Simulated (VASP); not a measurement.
Write the native input for VASP 6.6.1 that does the following.

| Quantity | Value |
| --- | --- |
| Task | single point |
| Functional | PBE |
| Potentials or basis | VASP PAW PBE potentials, release 64 (Al, Co) |
| Cutoff | 520 eV |
| k mesh | 24 × 24 × 24 |
| Occupations | gaussian, width 0.15 eV |
| Spin | no spin polarisation |
| Dipole correction | no |
| Further INCAR settings | ALGO = Fast; EDIFF = 1e-07; NBANDS = 13 |

The structure of AlCo lies in POSCAR:

```
AlCo
1.0
    3.2013133731      0.0000000000      0.0000000000
    0.0000000000      3.2013133731      0.0000000000
    0.0000000000      0.0000000000      2.2633285548
Al Co
1 1
Direct
    0.0000000000      0.0000000000      0.0000000000
    0.5000000000      0.5000000000      0.5000000000
```

This cell differs from its parent crystal: ratio of the length along z to the lengths across it x 0.707, volume and fractional coordinates fixed.

These files were run (other wordings do the same):

INCAR

```
PREC = Accurate
ENCUT = 520
EDIFF = 1E-7
ISMEAR = 0
SIGMA = 0.15
LREAL = False
LASPH = True
NELM = 80
ALGO = Fast
ISIF = 2
LWAVE = False
LCHARG = True
GGA = PE
LELF = True
LVHAR = True
NBANDS = 13
```

KPOINTS

```
Automatic mesh
0
Gamma
  24 24 24
```

Potentials or basis: VASP PAW PBE potentials, release 64 (Al, Co).

Launch:

```bash
$ cat potpaw_PBE.64/Al/POTCAR potpaw_PBE.64/Co/POTCAR > POTCAR
$ mpirun -np 1 vasp_std > vasp.out
```

Results of the run:

- Pressure: 19.9 GPa
- Band gap on the k mesh: zero (bands 6 and 7 overlap by 3.31 eV)

Caveat: the stress differs along the axes, from -10 to 81 GPa; the run has no spin polarisation.

Run time: 2.9 min on 1 thread of Intel(R) Xeon(R) Platinum 8559C (Emerald Rapids), on a shared host, peak memory 0.47 GiB.
